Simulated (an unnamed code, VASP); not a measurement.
Two plane-wave programs on Sb2O

```xyz
3
Lattice="4.8923 0.0000 0.0000 -2.4461 4.2368 0.0000 0.0000 0.0000 2.9923" Properties=species:S:1:pos:R:3 pbc="T T T"
Sb    0.0000    2.8246    1.4962
Sb    2.4461    1.4123    1.4962
O     0.0000    0.0000    0.0000
```

Change from the starting cell: species swapped into the Li2Pt type (P6/mmm, No. 191).

Alike in both runs: task relaxation of cell and atoms; functional PBE; k mesh 12 × 12 × 16; occupations gaussian, width 0.1 eV; no spin polarisation.

```csv
,VASP,unnamed code
version,VASP 6.6.1,unnamed code
potentials or method,"VASP PAW PBE potentials, release 64 (Sb, O)","scalar-relativistic, plane waves, PAW"
plane-wave cutoff (eV),600,420
valence electrons in the cell,16,36
```

```csv
,VASP,unnamed code,unnamed code less VASP
"gap on the k mesh at the Fermi level, each at its own relaxed structure (eV)",none,none,-
relaxed volume (Å³/atom),20.67,20.68,+0.015
relaxed length of the cell vector where the two differ most in proportion (Å),3.022,3.023,+0.0013
```

A gap of «none» marks a metal or a gap that the smearing closes. VASP's potentials hold 16 valence electrons a cell and the unnamed code's 36, so a difference there can come from the potentials and not from the codes.

Neither program's run includes spin-orbit coupling.

Time and hardware:

- unnamed code: 44 s of wall time on 1 thread of an Arm Neoverse V2, started by `dft run input.yaml --threads 1 --pin off --max-ram 2560MiB --backend cpu --events-out ev --progress --plain --runs-dir out`.

Each time is that of a single run on a host shared with other jobs, which can slow it. The unnamed code's time covers its whole relaxation, of 4 steps. The unnamed code was a development build. These times show the scale of the cost.
